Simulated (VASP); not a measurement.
Crystal: Mn2RuSe4.

```xyz
7
Lattice="6.1952 0.0000 0.0000 -3.0976 5.3652 0.0000 0.0000 0.0000 4.5442" Properties=species:S:1:pos:R:3 pbc="T T T"
Mn    0.0000    3.5768    2.2721
Mn    3.0976    1.7884    2.2721
Ru    0.0000    0.0000    2.2721
Se    3.0976    0.0000    2.2721
Se   -1.5488    2.6826    2.2721
Se    1.5488    2.6826    2.2721
Se    0.0000    0.0000    0.0000
```

The cell was generated, and may not be a known phase.

- Program: VASP 6.6.1
- Task: relaxation of cell and atoms
- Functional: PBE
- Potentials or basis: VASP PAW PBE potentials, release 64 (Mn_pv, Ru_pv, Se)
- Cutoff: 600 eV
- k mesh: 2 × 2 × 3
- Occupations: gaussian, width 0.15 eV
- Spin: collinear spin, ferromagnetic start
- Starting moments: [4.0, 4.0, 1.0, 0.0, 0.0, 0.0, 0.0] μB

At the start: pressure 62.1 GPa; volume 21.58 Å³/atom.

Problem. How do energy, volume and symmetry change on relaxing?

Solution. Over 5 steps the energy falls by 2254.9 meV/atom and the volume is 35.46 Å³/atom (+64.4 %); space group P6/mmm (No. 191, to 0.1 Å) before and after; moment 9.31 μB per cell.

The path:
| step | energy change (eV) | largest force (eV/Å) | pressure (GPa) | volume (Å³) |
| --- | --- | --- | --- | --- |
| 1 | 0.0000 | 0.0000 | 62.10 | 151.04 |
| 2 | -10.6568 | 0.0000 | -5.82 | 390.73 |
| 3 | -15.7829 | 0.0000 | -0.07 | 248.85 |
| 4 | -15.7808 | 0.0000 | -0.39 | 251.06 |
| 5 | -15.7840 | 0.0000 | 0.03 | 248.24 |

Final structure:
```
Mn Ru Se
1.0
     7.93731    0.00000    0.00000
    -3.96865    6.87391    0.00000
     0.00000    0.00000    4.54991
Mn Ru Se
2 1 4
Direct
  0.33333 0.66667 0.50000
  0.66667 0.33333 0.50000
  0.00000 0.00000 0.50000
  0.50000 0.00000 0.50000
  0.00000 0.50000 0.50000
  0.50000 0.50000 0.50000
  0.00000 0.00000 0.00000
```

Caveat: the k points lie up to 0.46 Å⁻¹ apart in the final cell; the volume moved by over 15 % at a fixed basis, so the end points are rough; the run started ferromagnetic, and an antiferromagnetic order may lie lower in energy.

Cost: the PBE cell relaxation behind this (7 atoms in its input) took 9.9 min on one MPI rank of Intel Xeon Platinum 8375C (Ice Lake). The command was `mpirun -np 1 vasp_std > vasp.out`. The host was shared with other jobs, which can slow a run.
